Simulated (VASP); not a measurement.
# C in VASP: single point with PBEsol+D4

Aim: the single point of C with PBEsol+D4.

Program: VASP 6.6.1. These are calculated values, not measurements. Logs are shortened: lines on timing, memory, paths and dates and some standing lists are left out, and cuts for length are marked.

**1. The cell of the first run**

The cell holds a sheet with vacuum, 2 atoms: a = 2.457 Å, b = 2.457 Å, c = 23.800 Å, α = 90.00°, β = 90.00°, γ = 120.00°.

**2. Single point, PBEsol+D4**

INCAR

```
SYSTEM = C
PREC     = Accurate       ! precision mode
ENCUT    = 520            ! plane-wave cutoff, eV
EDIFF    = 1E-6           ! SCF threshold, eV
ISMEAR   = 0              ! smearing method
SIGMA    = 0.03           ! smearing width, eV
LREAL    = .False.        ! projectors in reciprocal space
LASPH    = .True.         ! aspherical terms in the spheres
NELM     = 120            ! most SCF steps
ALGO     = Normal         ! electronic algorithm
ISIF     = 2              ! what is computed and relaxed
LWAVE    = .False.        ! write WAVECAR
LCHARG   = .False.        ! write CHGCAR
LDIPOL   = .True.       
IDIPOL   = 3            
DIPOL    = 0.5 0.5 0.294
GGA      = PS             ! functional
IVDW     = 13             ! dispersion correction
NBANDS   = 11             ! bands
GGA_COMPAT= .False.      
NELMDL   = -8
```

KPOINTS

```
Automatic mesh
0
Gamma
  18 18 1
  0 0 0
```

POSCAR

```
C
1.0
    2.4570611832      0.0000000000      0.0000000000
   -1.2285305916      2.1278774033      0.0000000000
    0.0000000000      0.0000000000     23.8000000000
C
2
Direct
    0.3333333333      0.6666666667      0.2941176471
    0.6666666667      0.3333333333      0.2941176471
```

Potentials or basis: VASP PAW PBE potentials, release 64 (C).

Started as:

```
> cat potpaw_PBE.64/C/POTCAR > POTCAR
> mpirun -np 1 vasp_std > vasp.out
```

OUTCAR:

```text
SYSTEM = C
   PREC = Accurate
   ENCUT = 520
   EDIFF = 1E-6
   ISMEAR = 0
   LREAL = .False.
   LASPH = .True.
   NELM = 120
   ISIF = 2
   GGA = PS
   IVDW = 13
   NELMDL = -8

 ion  position               nearest neighbor table
   1  0.333  0.667  0.294-   2 1.42   2 1.42   2 1.42
   2  0.667  0.333  0.294-   1 1.42   1 1.42   1 1.42

  LATTYP: Found a hexagonal cell.
 ALAT       =     2.4570611832
 C/A-ratio  =     9.6863684807

  Lattice vectors:

 A1 = (   2.4570611832,   0.0000000000,   0.0000000000)
 A2 = (  -1.2285305916,   2.1278774033,   0.0000000000)
 A3 = (   0.0000000000,   0.0000000000,  23.8000000000)

Analysis of symmetry for initial positions (statically):
=====================================================================
 Subroutine PRICEL returns:
 Original cell was already a primitive cell.

 Routine SETGRP: Setting up the symmetry group for a
 hexagonal supercell.

 Subroutine GETGRP returns: Found 24 space group operations
 (whereof 12 operations were pure point group operations)
 out of a pool of 24 trial point group operations.

The static configuration has the point symmetry C_6v.
 The point group associated with its full space group is D_6h.

Analysis of symmetry for dynamics (positions and initial velocities):
=====================================================================
 Subroutine PRICEL returns:
 Original cell was already a primitive cell.

 Routine SETGRP: Setting up the symmetry group for a
 hexagonal supercell.

 Subroutine GETGRP returns: Found 24 space group operations
 (whereof 12 operations were pure point group operations)
 out of a pool of 24 trial point group operations.

The dynamic configuration has the point symmetry C_6v.
 The point group associated with its full space group is D_6h.

 Subroutine INISYM returns: Found 24 space group operations
 (whereof 12 operations are pure point group operations),
 and found     1 'primitive' translations

----------------------------------------------------------------------------------------

                                     Primitive cell

  volume of cell :     124.4341

  direct lattice vectors                    reciprocal lattice vectors
     2.457061183  0.000000000  0.000000000     0.406990272  0.234975943  0.000000000
    -1.228530592  2.127877403  0.000000000     0.000000000  0.469951887  0.000000000
     0.000000000  0.000000000 23.800000000     0.000000000  0.000000000  0.042016807

  length of vectors
     2.457061183  2.457061183 23.800000000     0.469951887  0.469951887  0.042016807

  position of ions in fractional coordinates (direct lattice)
     0.333333333  0.666666667  0.294117647
     0.666666667  0.333333333  0.294117647

  ion indices of the primitive-cell ions
   primitive index   ion index
                 1           1
                 2           2

----------------------------------------------------------------------------------------

 KPOINTS: Automatic mesh

Automatic generation of k-mesh.
 Grid dimensions read from file:
 generate k-points for:   18   18    1

 Generating k-lattice:

  Cartesian coordinates                     Fractional coordinates (reciprocal lattice)
     0.022610571  0.013054219  0.000000000     0.055555556 -0.000000000  0.000000000
     0.000000000  0.026108438  0.000000000     0.000000000  0.055555556  0.000000000
     0.000000000  0.000000000  0.042016807     0.000000000  0.000000000  1.000000000

  Length of vectors
     0.026108438  0.026108438  0.042016807

  Shift w.r.t. Gamma in fractional coordinates (k-lattice)
     0.000000000  0.000000000  0.000000000

 Subroutine IBZKPT returns following result:
 ===========================================

 Found     37 irreducible k-points:

 Following reciprocal coordinates:
            Coordinates               Weight
  0.000000  0.000000  0.000000      1.000000
  0.055556 -0.000000  0.000000      6.000000
  0.111111 -0.000000  0.000000      6.000000
  0.166667 -0.000000  0.000000      6.000000
  0.222222 -0.000000  0.000000      6.000000
  0.277778  0.000000  0.000000      6.000000
[... 16 lines left out ...]
  0.333333  0.111111  0.000000     12.000000
  0.388889  0.111111  0.000000     12.000000
 [... further k-points ...]
   k-points           NKPTS =     37   k-points in BZ     NKDIM =     37   number of bands    NBANDS=     11
   number of dos      NEDOS =    301   number of ions     NIONS =      2
   total plane-waves  NPLWV =  58320
   dimension x,y,z NGX =    18 NGY =   18 NGZ =  180
   dimension x,y,z NGXF=    36 NGYF=   36 NGZF=  360
   ions per type =               2
   NGX,Y,Z   is equivalent  to a cutoff of  12.18, 12.18, 12.57 a.u.
   NGXF,Y,Z  is equivalent  to a cutoff of  24.36, 24.36, 25.15 a.u.
 SYSTEM =  C
   PREC   = accura    normal or accurate (medium, high low for compatibility)
   ISTART =      0    job   : 0-new  1-cont  2-samecut
   ICHARG =      2    charge: 1-file 2-atom 10-const
   ISPIN  =      1    spin polarized calculation?
   LNONCOLLINEAR =      F non collinear calculations
   LSORBIT =      F    spin-orbit coupling
   LASPH  =      T    aspherical Exc in radial PAW
   ENCUT  =  520.0 eV  38.22 Ry    6.18 a.u.   4.57  4.57 44.25*2*pi/ulx,y,z
   NELM   =    120;   NELMIN=  2; NELMDL= -8     # of ELM steps
   EDIFF  = 0.1E-05   stopping-criterion for ELM
   LREAL  =      F    real-space projection
   EDIFFG = 0.1E-04   stopping-criterion for IOM
   NSW    =      0    number of steps for IOM
   IBRION =     -1    ionic relax: 0-MD 1-quasi-New 2-CG
   NFREE  =      0    steps in history (QN), initial steepest desc. (CG)
   ISIF   =      2    stress and relaxation
   ISYM   =      2    0-nonsym 1-usesym 2-fastsym
   POTIM  = 0.5000    time-step for ionic-motion
   TEBEG  =    0.0;   TEEND  =   0.0 temperature during run
   PSTRESS=    0.0 pullay stress
   NELECT =       8.0000    total number of electrons
   NUPDOWN=      -1.0000    fix difference up-down
   EMIN   =  10.00;   EMAX   =-10.00  energy-range for DOS
   EFERMI =   0.00;   METHOD = LEGACY
   ISMEAR =     0;   SIGMA  =   0.03  broadening in eV -4-tet -1-fermi 0-gaus
   EFERMI_NEDOS =   21; number of points for ismear=-14 and -15
   IALGO  =     38    algorithm
   IMIX   =      4    mixing-type and parameters
     AMIX     =   0.40;   BMIX     =  1.00
     AMIX_MAG =   1.60;   BMIX_MAG =  1.00
  volume/ion in A,a.u.               =      62.22       419.86
  Fermi-wavevector in a.u.,A,eV,Ry     =   0.655831  1.239340  5.852052  0.430114
  Thomas-Fermi vector in A             =   1.726831
   LORBIT       =      0    0 simple, 1 ext, 2 COOP (PROOUT), +10 PAW based schemes
   GGA     = PS    functional components
   LHFCALC =     F    Hartree Fock is set to
   AEXX    =    0.0000 exact exchange contribution
   IVDW    =    13    specifies the selected vdW correction
   LEPSILON=     F    determine dielectric tensor
   LRPA    =     F    only Hartree local field effects (RPA)
 non-spin polarized calculation
 Gauss-broadening in eV      SIGMA  =   0.03
  energy-cutoff  :      520.00
  volume of cell :      124.43
 maximum number of plane-waves:      3401
   NGX =  9   NGY =  9   NGZ = 89

 dipolmoment           0.000000      0.000000     -0.000000 electrons x Angstroem

 number of electron       7.9999997 magnetization

 dipolmoment           0.000000      0.000000      0.000001 electrons x Angstroem

 Free energy of the ion-electron system (eV)
  ---------------------------------------------------
  ext. energy  EPLUGINS =         0.00000000
  ---------------------------------------------------
  free energy    TOTEN  =       -19.28185574 eV

  energy without entropy =      -19.28164678  energy(sigma->0) =      -19.28175126

 E-fermi :  -3.0279     XC(G=0):  -1.8192

 val. band max:       -3.0279218117   @ k =   0.3333   0.3333   0.0000
 cond. band min:      -3.0279218065   @ k =   0.3333   0.3333   0.0000
 fundamental gap:      0.0000000052
 Fermi energy:        -3.0279218089

 k-point     1 :       0.0000    0.0000    0.0000
  band No.  band energies     occupation
      1     -22.5995      2.00000
      2     -10.7502      2.00000
      3      -6.0299      2.00000
      4      -6.0299      2.00000
      5       0.3438      0.00000
      6       1.1234      0.00000
      7       1.3640      0.00000
      8       1.9686      0.00000
      9       2.2887      0.00000
     10       3.4200      0.00000
     11       3.8494      0.00000

 k-point     2 :       0.0556   -0.0000    0.0000
  band No.  band energies     occupation
      1     -22.5260      2.00000
      2     -10.6621      2.00000
      3      -6.3287      2.00000
      4      -6.1895      2.00000
      5       0.4433      0.00000
      6       1.2246      0.00000
      7       1.4663      0.00000
      8       2.0703      0.00000
      9       2.3902      0.00000
     10       3.5211      0.00000
     11       3.9497      0.00000

 k-point     3 :       0.1111   -0.0000    0.0000
  band No.  band energies     occupation
      1     -22.3060      2.00000
      2     -10.3986      2.00000
      3      -7.1498      2.00000
      4      -6.6128      2.00000
      5       0.7417      0.00000
      6       1.5281      0.00000
      7       1.7734      0.00000
      8       2.3753      0.00000
      9       2.6948      0.00000
     10       3.8239      0.00000
     11       4.2502      0.00000

 k-point     4 :       0.1667   -0.0000    0.0000
  band No.  band energies     occupation
      1     -21.9404      2.00000
      2      -9.9629      2.00000
      3      -8.3301      2.00000
      4      -7.1814      2.00000
      5       1.2390      0.00000
      6       2.0330      0.00000
      7       2.2851      0.00000
      8       2.8829      0.00000
      9       3.2024      0.00000
     10       4.3274      0.00000
     11       4.7458      0.00000

 k-point     5 :       0.2222   -0.0000    0.0000
  band No.  band energies     occupation
      1     -21.4312      2.00000
      2      -9.7126      2.00000
      3      -9.3613      2.00000
      4      -7.7849      2.00000
      5       1.9344      0.00000
      6       2.7361      0.00000
      7       3.0015      0.00000
      8       3.5903      0.00000
      9       3.9119      0.00000
     10       4.9554      0.00000
     11       5.1453      0.00000
[... 211 lines left out ...]
 k-point    21 :       0.2222    0.1111    0.0000
  band No.  band energies     occupation
      1     -20.5664      2.00000
      2     -11.1710      2.00000
      3      -9.1791      2.00000
      4      -8.3534      2.00000
      5       3.1259      0.00000
      6       3.1995      0.00000
      7       3.9567      0.00000
      8       4.2299      0.00000
      9       4.8108      0.00000
     10       5.1304      0.00000
     11       6.1312      0.00000

 k-point    22 :       0.2778    0.1111    0.0000
  band No.  band energies     occupation
      1     -19.7838      2.00000
      2     -12.5674      2.00000
      3      -9.6927      2.00000
      4      -7.4698      2.00000
      5       1.7393      0.00000
      6       4.2104      0.00000
      7       5.0488      0.00000
      8       5.3548      0.00000
      9       5.9204      0.00000
     10       5.9618      0.00000
     11       6.2718      0.00000

 k-point    23 :       0.3333    0.1111    0.0000
  band No.  band energies     occupation
      1     -18.8757      2.00000
      2     -13.9540      2.00000
      3     -10.0652      2.00000
      4      -6.5032      2.00000
      5       0.3128      0.00000
      6       5.4595      0.00000
      7       5.8470      0.00000
      8       6.3312      0.00000
      9       6.6872      0.00000
     10       7.2244      0.00000
     11       7.5735      0.00000

 k-point    24 :       0.3889    0.1111    0.0000
  band No.  band energies     occupation
      1     -17.8693      2.00000
      2     -15.2616      2.00000
      3     -10.2911      2.00000
      4      -5.5909      2.00000
      5      -0.8939      0.00000
      6       5.6972      0.00000
      7       6.9596      0.00000
      8       7.7662      0.00000
      9       8.2208      0.00000
     10       8.7035      0.00000
     11       9.0871      0.00000

 [... further k-points ...]

------------------------ aborting loop because EDIFF is reached ----------------------------------------

 vacuum level on the upper side and lower side of the slab       (xc-potential included)        -0.010        -0.010

  DFT-D4 for vdW energy calculation

  Edisp (eV):   -0.09773

  FORCE on cell =-STRESS in cart. coord.  units (eV):
  Direction    XX          YY          ZZ          XY          YZ          ZX
  --------------------------------------------------------------------------------------
  -------------------------------------------------------------------------------------
  Total       0.11234     0.11234    -0.01063     0.00000     0.00000    -0.00000
  in kB       1.44645     1.44645    -0.13683     0.00000     0.00000    -0.00000
  external pressure =        0.92 kB  Pullay stress =        0.00 kB

 VOLUME and BASIS-vectors are now :
 -----------------------------------------------------------------------------
  energy-cutoff  :      520.00
  volume of cell :      124.43
      direct lattice vectors                 reciprocal lattice vectors
     2.457061183  0.000000000  0.000000000     0.406990272  0.234975943  0.000000000
    -1.228530592  2.127877403  0.000000000     0.000000000  0.469951887  0.000000000
     0.000000000  0.000000000 23.800000000     0.000000000  0.000000000  0.042016807

 POSITION                                       TOTAL-FORCE (eV/Angst)
 -----------------------------------------------------------------------------------
     -0.00000      1.41858      7.00000        -0.000000      0.000000      0.000000
      1.22853      0.70929      7.00000         0.000000     -0.000000      0.000000
 -----------------------------------------------------------------------------------
    total drift:                                0.000000      0.000000      0.000006

  FREE ENERGIE OF THE ION-ELECTRON SYSTEM (eV)
  ---------------------------------------------------
  free  energy   TOTEN  =       -19.3795863031 eV

  energy  without entropy=      -19.3793773439  energy(sigma->0) =      -19.37948182

 vacuum level on the upper side and lower side of the slab         1.259         1.259
```

It took 2.2 min on 1 thread of Intel Xeon (Emerald Rapids), shared host; peak memory 0.23 GiB.

Results:

```yaml
Free_energy: -19.3796 eV
Band_gap_on_the_k_mesh: zero (filled and empty bands touch)
Dispersion_energy_per_atom: -0.049 eV
```

Levels at points of the mesh, in eV from the Fermi level:
```
           k point  band 1  band 2  band 3  band 4  band 5  band 6  band 7  band 8
(0.00, 0.00, 0.00)  -19.57   -7.72   -3.00   -3.00    3.37    4.15    4.39    5.00
(0.50, 0.00, 0.00)  -14.25  -13.31   -6.43   -2.38    1.66    7.45   11.26   11.40
```

Caveat: the PAW data sets were made with another functional, which shifts forces and pressure a little.
